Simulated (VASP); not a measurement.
PtSe2:

```
Pt Se
1.0
     3.85274    0.00000    0.00000
    -1.92637    3.33657    0.00000
     0.00000    0.00000    6.10103
Pt Se
1 2
Direct
  0.00000 0.00000 0.00000
  0.33333 0.66667 0.25660
  0.66667 0.33333 0.74340
```

| Property | Result |
| --- | --- |
| Program | VASP 6.6.1 |
| Task | relaxation of cell and atoms |
| Functional | PBE |
| Dispersion | D3(BJ) |
| Potentials or basis | VASP PAW PBE potentials, release 64 (Pt, Se) |
| Cutoff | 600 eV |
| k mesh | 12 × 12 × 4 |
| Occupations | fermi-dirac, width 0.02 eV |
| Spin | no spin polarisation |

At the start: pressure -15.1 GPa; volume 26.14 Å³/atom.

Problem. How do energy, volume and symmetry change on relaxing?

Solution. Over 21 steps the energy falls by 378.9 meV/atom and the volume is 19.81 Å³/atom (-24.2 %); space group P-3m1 (No. 164, to 0.1 Å) before and after.

The path:
```
step  energy change (eV)  largest force (eV/Å)  pressure (GPa)  volume (Å³)
   1              0.0000                2.3178          -15.15        78.43
   2              0.2880                3.8147           40.85        53.56
   3             -0.9796                0.4240           -0.44        64.74
   4             -0.9821                0.3205            0.46        64.31
   5             -0.9823                0.2555            1.02        64.05
   6             -1.0431                0.0422            0.41        64.38
   7             -1.0721                0.2347           -0.38        64.70
   8             -1.0723                0.2519           -0.43        64.72
   9             -1.0822                0.2458           -0.42        64.14
  10             -1.1087                0.2303           -0.25        62.38
  11             -1.1332                0.1455            0.99        58.81
  12             -1.1142                0.3871           -3.01        59.77
  13             -1.1345                0.0318            0.14        59.00
  14             -1.1363                0.0028            0.05        59.16
  15             -1.1367                0.0283            0.00        59.27
  16             -1.1367                0.0315           -0.02        59.29
  17             -1.1367                0.0301           -0.01        59.28
  18             -1.1367                0.0018            0.14        59.28
  19             -1.1367                0.0046            0.14        59.28
  20             -1.1368                0.0022            0.07        59.35
  21             -1.1368                0.0005           -0.01        59.42
```

Final structure:
```
CELL_PARAMETERS angstrom
3.77205 0.00000 0.00000
-1.88603 3.26669 0.00000
0.00000 0.00000 4.82190
ATOMIC_POSITIONS crystal
Pt 0.00000 0.00000 0.00000
Se 0.33333 0.66667 0.26536
Se 0.66667 0.33333 0.73464
```

Caveat: the volume moved by over 15 % at a fixed basis, so the end points are rough.

The PBE+D3(BJ) cell relaxation behind this (3 atoms in its input) took 11 min on one MPI rank of Intel Xeon Platinum 8124M (Skylake/Cascade Lake). Command: `mpirun -np 1 vasp_std > vasp.out`. The host was shared, so the time is rough.
